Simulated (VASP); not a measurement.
# SnTe3 (Fm-3m) in VASP: single point with PBE

Aim: the single point of SnTe3 with PBE.

Program: VASP 6.6.1. These are calculated values, not measurements. Logs are shortened: lines on timing, memory, paths and dates and some standing lists are left out, and cuts for length are marked.

## 1. The cell of the first run

Symmetry: Fm-3m, No. 225, cubic system. Conventional cell: a = 7.735 Å, b = 7.735 Å, c = 7.735 Å, α = 90.00°, β = 90.00°, γ = 90.00°. Sn (site symmetry m-3m) has 14 Te at 3.35 to 3.87 Å within 4.4 Å. Te (site symmetry -43m) has 4 Sn at 3.35 Å and 10 Te at 3.35 to 3.87 Å within 4.4 Å. Te (site symmetry m-3m) has 8 Te at 3.35 Å and 6 Sn at 3.87 Å within 4.4 Å.

## 2. Single point, PBE

Input file INCAR:

```
SYSTEM = SnTe3
PREC = Accurate
ENCUT = 500
EDIFF = 1E-6
ISMEAR = 0
SIGMA = 0.05
LREAL = .FALSE.
LASPH = .TRUE.
NELM = 120
ALGO = Normal
ISIF = 2
LWAVE = .FALSE.
LCHARG = .FALSE.
GGA = PE
NBANDS = 24
GGA_COMPAT = .FALSE.
```

Input file KPOINTS:

```
regular mesh
0
G
  6 6 6
  0 0 0
```

Input file POSCAR:

```
SnTe3
1.0
    0.0000000000      3.8675460253      3.8675460253
    3.8675460253      0.0000000000      3.8675460253
    3.8675460253      3.8675460253      0.0000000000
Sn Te
1 3
Direct
    0.0000000000      0.0000000000      0.0000000000
    0.2500000000      0.2500000000      0.2500000000
    0.7500000000      0.7500000000      0.7500000000
    0.5000000000      0.5000000000      0.5000000000
```

Potentials or basis: VASP PAW PBE potentials, release 64 (Sn_d, Te).

Started as:

```sh
$ cat potpaw_PBE.64/Sn_d/POTCAR potpaw_PBE.64/Te/POTCAR > POTCAR
$ mpirun -np 1 vasp_std > vasp.out
```

OUTCAR:

```text
SYSTEM = SnTe3
   PREC = Accurate
   ENCUT = 500
   EDIFF = 1E-6
   ISMEAR = 0
   LREAL = .FALSE.
   LASPH = .TRUE.
   NELM = 120
   ISIF = 2
   GGA = PE

 ion  position               nearest neighbor table
   1  0.000  0.000  0.000-   3 3.35   3 3.35   3 3.35   2 3.35   3 3.35   2 3.35   2 3.35   2 3.35

   2  0.250  0.250  0.250-   1 3.35   1 3.35   1 3.35   1 3.35   4 3.35   4 3.35   4 3.35   4 3.35

   3  0.750  0.750  0.750-   4 3.35   4 3.35   4 3.35   1 3.35   4 3.35   1 3.35   1 3.35   1 3.35

   4  0.500  0.500  0.500-   2 3.35   2 3.35   2 3.35   2 3.35   3 3.35   3 3.35   3 3.35   3 3.35

  LATTYP: Found a face centered cubic cell.
 ALAT       =     7.7350920506

  Lattice vectors:

 A1 = (   0.0000000000,   3.8675460253,   3.8675460253)
 A2 = (   3.8675460253,   0.0000000000,   3.8675460253)
 A3 = (   3.8675460253,   3.8675460253,   0.0000000000)

Analysis of symmetry for initial positions (statically):
=====================================================================
 Subroutine PRICEL returns:
 Original cell was already a primitive cell.

 Routine SETGRP: Setting up the symmetry group for a
 face centered cubic supercell.

 Subroutine GETGRP returns: Found 48 space group operations
 (whereof 48 operations were pure point group operations)
 out of a pool of 48 trial point group operations.

The static configuration has the point symmetry O_h .

Analysis of symmetry for dynamics (positions and initial velocities):
=====================================================================
 Subroutine PRICEL returns:
 Original cell was already a primitive cell.

 Routine SETGRP: Setting up the symmetry group for a
 face centered cubic supercell.

 Subroutine GETGRP returns: Found 48 space group operations
 (whereof 48 operations were pure point group operations)
 out of a pool of 48 trial point group operations.

The dynamic configuration has the point symmetry O_h .

 Subroutine INISYM returns: Found 48 space group operations
 (whereof 48 operations are pure point group operations),
 and found     1 'primitive' translations

----------------------------------------------------------------------------------------

                                     Primitive cell

  volume of cell :     115.7008

  direct lattice vectors                    reciprocal lattice vectors
     0.000000000  3.867546025  3.867546025    -0.129280944  0.129280944  0.129280944
     3.867546025  0.000000000  3.867546025     0.129280944 -0.129280944  0.129280944
     3.867546025  3.867546025  0.000000000     0.129280944  0.129280944 -0.129280944

  length of vectors
     5.469536042  5.469536042  5.469536042     0.223921163  0.223921163  0.223921163

  position of ions in fractional coordinates (direct lattice)
     0.000000000  0.000000000  0.000000000
     0.250000000  0.250000000  0.250000000
     0.750000000  0.750000000  0.750000000
     0.500000000  0.500000000  0.500000000

  ion indices of the primitive-cell ions
   primitive index   ion index
                 1           1
                 2           2
                 3           3
                 4           4

----------------------------------------------------------------------------------------

 KPOINTS: regular mesh

Automatic generation of k-mesh.
 Grid dimensions read from file:
 generate k-points for:    6    6    6

 Generating k-lattice:

  Cartesian coordinates                     Fractional coordinates (reciprocal lattice)
    -0.021546824  0.021546824  0.021546824     0.166666667  0.000000000  0.000000000
     0.021546824 -0.021546824  0.021546824     0.000000000  0.166666667  0.000000000
     0.021546824  0.021546824 -0.021546824     0.000000000  0.000000000  0.166666667

  Length of vectors
     0.037320194  0.037320194  0.037320194

  Shift w.r.t. Gamma in fractional coordinates (k-lattice)
     0.000000000  0.000000000  0.000000000

 Subroutine IBZKPT returns following result:
 ===========================================

 Found     16 irreducible k-points:

 Following reciprocal coordinates:
            Coordinates               Weight
  0.000000  0.000000  0.000000      1.000000
  0.166667  0.000000  0.000000      8.000000
  0.333333  0.000000  0.000000      8.000000
  0.500000  0.000000  0.000000      4.000000
  0.166667  0.166667  0.000000      6.000000
  0.333333  0.166667  0.000000     24.000000
[... 8 lines left out ...]
 -0.333333  0.333333  0.166667     24.000000
 -0.333333  0.500000  0.166667     12.000000
   k-points           NKPTS =     16   k-points in BZ     NKDIM =     16   number of bands    NBANDS=     24
   number of dos      NEDOS =    301   number of ions     NIONS =      4
   total plane-waves  NPLWV =  64000
   dimension x,y,z NGX =    40 NGY =   40 NGZ =   40
   dimension x,y,z NGXF=    80 NGYF=   80 NGZF=   80
   ions per type =               1   3
   NGX,Y,Z   is equivalent  to a cutoff of  12.16, 12.16, 12.16 a.u.
   NGXF,Y,Z  is equivalent  to a cutoff of  24.32, 24.32, 24.32 a.u.
 SYSTEM =  SnTe3
   PREC   = accura    normal or accurate (medium, high low for compatibility)
   ISTART =      0    job   : 0-new  1-cont  2-samecut
   ICHARG =      2    charge: 1-file 2-atom 10-const
   ISPIN  =      1    spin polarized calculation?
   LNONCOLLINEAR =      F non collinear calculations
   LSORBIT =      F    spin-orbit coupling
   LASPH  =      T    aspherical Exc in radial PAW
   ENCUT  =  500.0 eV  36.75 Ry    6.06 a.u.   9.97  9.97  9.97*2*pi/ulx,y,z
   NELM   =    120;   NELMIN=  2; NELMDL= -5     # of ELM steps
   EDIFF  = 0.1E-05   stopping-criterion for ELM
   LREAL  =      F    real-space projection
   EDIFFG = 0.1E-04   stopping-criterion for IOM
   NSW    =      0    number of steps for IOM
   IBRION =     -1    ionic relax: 0-MD 1-quasi-New 2-CG
   NFREE  =      0    steps in history (QN), initial steepest desc. (CG)
   ISIF   =      2    stress and relaxation
   ISYM   =      2    0-nonsym 1-usesym 2-fastsym
   POTIM  = 0.5000    time-step for ionic-motion
   TEBEG  =    0.0;   TEEND  =   0.0 temperature during run
   PSTRESS=    0.0 pullay stress
   NELECT =      32.0000    total number of electrons
   NUPDOWN=      -1.0000    fix difference up-down
   EMIN   =  10.00;   EMAX   =-10.00  energy-range for DOS
   EFERMI =   0.00;   METHOD = LEGACY
   ISMEAR =     0;   SIGMA  =   0.05  broadening in eV -4-tet -1-fermi 0-gaus
   EFERMI_NEDOS =   21; number of points for ismear=-14 and -15
   IALGO  =     38    algorithm
   IMIX   =      4    mixing-type and parameters
     AMIX     =   0.40;   BMIX     =  1.00
     AMIX_MAG =   1.60;   BMIX_MAG =  1.00
  volume/ion in A,a.u.               =      28.93       195.20
  Fermi-wavevector in a.u.,A,eV,Ry     =   1.066627  2.015633 15.479262  1.137694
  Thomas-Fermi vector in A             =   2.202218
   LORBIT       =      0    0 simple, 1 ext, 2 COOP (PROOUT), +10 PAW based schemes
   GGA     = PE    functional components
   LHFCALC =     F    Hartree Fock is set to
   AEXX    =    0.0000 exact exchange contribution
   IVDW    =     0    specifies the selected vdW correction
   LEPSILON=     F    determine dielectric tensor
   LRPA    =     F    only Hartree local field effects (RPA)
 non-spin polarized calculation
 Gauss-broadening in eV      SIGMA  =   0.05
  energy-cutoff  :      500.00
  volume of cell :      115.70
 maximum number of plane-waves:      2954
   NGX = 19   NGY = 19   NGZ = 19

 number of electron      31.9999998 magnetization

 Free energy of the ion-electron system (eV)
  ---------------------------------------------------
  ext. energy  EPLUGINS =         0.00000000
  ---------------------------------------------------
  free energy    TOTEN  =       -12.61397942 eV

  energy without entropy =      -12.61190078  energy(sigma->0) =      -12.61294010

 E-fermi :   7.6527     XC(G=0): -10.0093

 val. band max:        7.6435991374   @ k =   0.3333   0.0000   0.0000
 cond. band min:       7.6943683689   @ k =   0.5000   0.5000   0.0000
 fundamental gap:      0.0507692315
 Fermi energy:         7.6526749207

 k-point     1 :       0.0000    0.0000    0.0000
  band No.  band energies     occupation
      1     -13.9730      2.00000
      2     -13.9730      2.00000
      3     -13.9730      2.00000
      4     -13.9696      2.00000
      5     -13.9696      2.00000
      6      -5.7729      2.00000
[... 16 lines left out ...]
     23      11.7124      0.00000
     24      17.8109      0.00000

 k-point     2 :       0.1667    0.0000    0.0000
  band No.  band energies     occupation
      1     -13.9732      2.00000
      2     -13.9728      2.00000
      3     -13.9728      2.00000
      4     -13.9697      2.00000
      5     -13.9697      2.00000
      6      -5.6009      2.00000
[... 16 lines left out ...]
     23      11.6434      0.00000
     24      16.9390      0.00000

 k-point     3 :       0.3333    0.0000    0.0000
  band No.  band energies     occupation
      1     -13.9737      2.00000
      2     -13.9724      2.00000
      3     -13.9724      2.00000
      4     -13.9696      2.00000
      5     -13.9696      2.00000
      6      -5.1157      2.00000
[... 16 lines left out ...]
     23      13.1931      0.00000
     24      15.6465      0.00000
[... 298 lines left out ...]
 k-point    15 :      -0.3333    0.3333    0.1667
  band No.  band energies     occupation
      1     -13.9735      2.00000
      2     -13.9731      2.00000
      3     -13.9717      2.00000
      4     -13.9700      2.00000
      5     -13.9696      2.00000
      6      -4.2234      2.00000
[... 16 lines left out ...]
     23      14.3587      0.00000
     24      14.7475      0.00000

 k-point    16 :      -0.3333    0.5000    0.1667
  band No.  band energies     occupation
      1     -13.9743      2.00000
      2     -13.9724      2.00000
      3     -13.9714      2.00000
      4     -13.9703      2.00000
      5     -13.9694      2.00000
      6      -3.8897      2.00000
[... 16 lines left out ...]
     23      14.0870      0.00000
     24      14.2685      0.00000

------------------------ aborting loop because EDIFF is reached ----------------------------------------

  FORCE on cell =-STRESS in cart. coord.  units (eV):
  Direction    XX          YY          ZZ          XY          YZ          ZX
  --------------------------------------------------------------------------------------
  -------------------------------------------------------------------------------------
  Total       -0.0408063     -0.0408063     -0.0408063      0.0000000      0.0000000      0.0000000
  in kB       -0.5650695     -0.5650695     -0.5650695      0.0000000      0.0000000      0.0000000
  external PRESSURE =      -0.5650695 kB  Pullay stress =       0.0000000 kB

 VOLUME and BASIS-vectors are now :
 -----------------------------------------------------------------------------
  energy-cutoff  :      500.00
  volume of cell :      115.70
      direct lattice vectors                 reciprocal lattice vectors
     0.000000000  3.867546025  3.867546025    -0.129280944  0.129280944  0.129280944
     3.867546025  0.000000000  3.867546025     0.129280944 -0.129280944  0.129280944
     3.867546025  3.867546025  0.000000000     0.129280944  0.129280944 -0.129280944

 POSITION                                       TOTAL-FORCE (eV/Angst)
 -----------------------------------------------------------------------------------
      0.00000      0.00000      0.00000        -0.000000      0.000000     -0.000000
      1.93377      1.93377      1.93377         0.000000      0.000000      0.000000
      5.80132      5.80132      5.80132         0.000000     -0.000000      0.000000
      3.86755      3.86755      3.86755        -0.000000      0.000000     -0.000000
 -----------------------------------------------------------------------------------
    total drift:                               -0.000000      0.000000      0.000000

  FREE ENERGIE OF THE ION-ELECTRON SYSTEM (eV)
  ---------------------------------------------------
  free  energy   TOTEN  =       -12.6139794155 eV

  energy  without entropy=      -12.6119007849  energy(sigma->0) =      -12.61294010
```

Wall time 37 s (1 thread of Intel Xeon 8481C, shared host); peak memory 0.26 GiB.

Results:

```yaml
Free_energy: -12.6140 eV
Pressure: -0.1 GPa
Band_gap_on_the_k_mesh: zero (bands 16 and 17 overlap by 2.20 eV)
```

Caveat: spin-orbit coupling is left out, which moves the levels of the heavy elements.

The gap in the log of VASP goes by the Fermi energy; the results here count the filled bands.